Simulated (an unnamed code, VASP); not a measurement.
# WC: VASP beside the unnamed code

```
W C
1.0
     2.92575    0.00000    0.00000
    -1.46287    2.53377    0.00000
     0.00000    0.00000    2.85539
W C
1 1
Direct
  0.00000 0.00000 0.00000
  0.66667 0.33333 0.50000
```

Alike in both runs: task single point; functional PBE; k mesh 10 × 10 × 9; occupations fermi-dirac, width 0.05 eV; no spin polarisation.

|  | VASP | unnamed code |
| --- | --- | --- |
| version | VASP 6.6.1 | unnamed code |
| potentials or method | VASP PAW PBE potentials, release 64 (W_sv, C_h) | unnamed-code PAW soft_1 |
| plane-wave cutoff (eV) | 1300 | 420 |
| valence electrons in the cell | 18 | 18 |

```csv
,VASP,unnamed code,unnamed code less VASP
gap on the k mesh at the Fermi level (eV),none,none,-
pressure (GPa),-1.2,-2.2,-0.92
"traceless stress, the component that is largest in VASP (GPa)",-1.19,-1.34,-0.150
```

A gap of «none» marks a metal or a gap that the smearing closes.

Spin-orbit coupling is off throughout.

Cost of the runs:

|  | VASP | unnamed code |
| --- | --- | --- |
| wall time | not given | 1.4 s |
| run on | 1 core | 1 thread |
| processor | AMD EPYC 9R45 (Zen 5) | Intel Xeon at 2.3 GHz |
| launch command | `mpirun -np 1 vasp_std > vasp.out` | `dft run input.yaml --threads 1 --pin off --max-ram 3584MiB --backend cpu --events-out ev --progress --plain --runs-dir out` |

Each run was timed once on a host shared with other jobs, which can slow it. A time includes anything else that the run computed. The unnamed code was a development build. These times show the scale of the cost.
